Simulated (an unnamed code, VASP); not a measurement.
# SnPbF: VASP beside the unnamed code

```xyz
6
Lattice="4.0437 0.0000 0.0000 0.0000 4.0437 0.0000 0.0000 0.0000 7.1203" Properties=species:S:1:pos:R:3 pbc="T T T"
Pb    0.0000    2.0219    1.4241
Pb    2.0219    0.0000    5.6963
F     0.0000    0.0000    0.0000
F     2.0219    2.0219    0.0000
Sn    0.0000    2.0219    4.6282
Sn    2.0219    0.0000    2.4921
```

Alike in both runs: task relaxation of cell and atoms; functional PBE; k mesh 5 × 5 × 3; no spin polarisation.

```csv
,VASP,unnamed code
version,VASP 6.6.1,unnamed code
potentials or method,"VASP PAW PBE potentials, release 64 (Pb_d, F, Sn_d), cutoff 600 eV",PAW plane waves
occupations,"fermi-dirac, width 0.1 eV",fermi-dirac
valence electrons in the cell,70,70
```

|  | VASP | unnamed code | unnamed code less VASP |
| --- | --- | --- | --- |
| gap on the k mesh at the Fermi level, each at its own relaxed structure (eV) | none | none | - |
| relaxed volume (Å³/atom) | 23.22 | 23.44 | +0.218 |
| relaxed cell length with the largest relative difference (Å) | 8.970 | 9.120 | +0.1498 |

A gap of «none» marks a metal or a gap that the smearing closes.

Neither program's run includes spin-orbit coupling. Noted on VASP's run: the volume moved by over 15 %.

How long it took:

|  | VASP | unnamed code |
| --- | --- | --- |
| wall time | not given | 50 s |
| run on | 1 core | 1 thread |
| processor | AMD EPYC 7R13 | Intel Xeon 6975P-C (Granite Rapids) |
| launch command | `mpirun -np 1 vasp_std > vasp.out` | `dft run input.yaml --threads 1 --pin off --max-ram 2560MiB --backend cpu --events-out ev --progress --plain --runs-dir out` |

Each time is that of a single run on a host shared with other jobs, which can slow it. The unnamed code's time covers its whole relaxation, of 16 steps. The unnamed code was a development build.
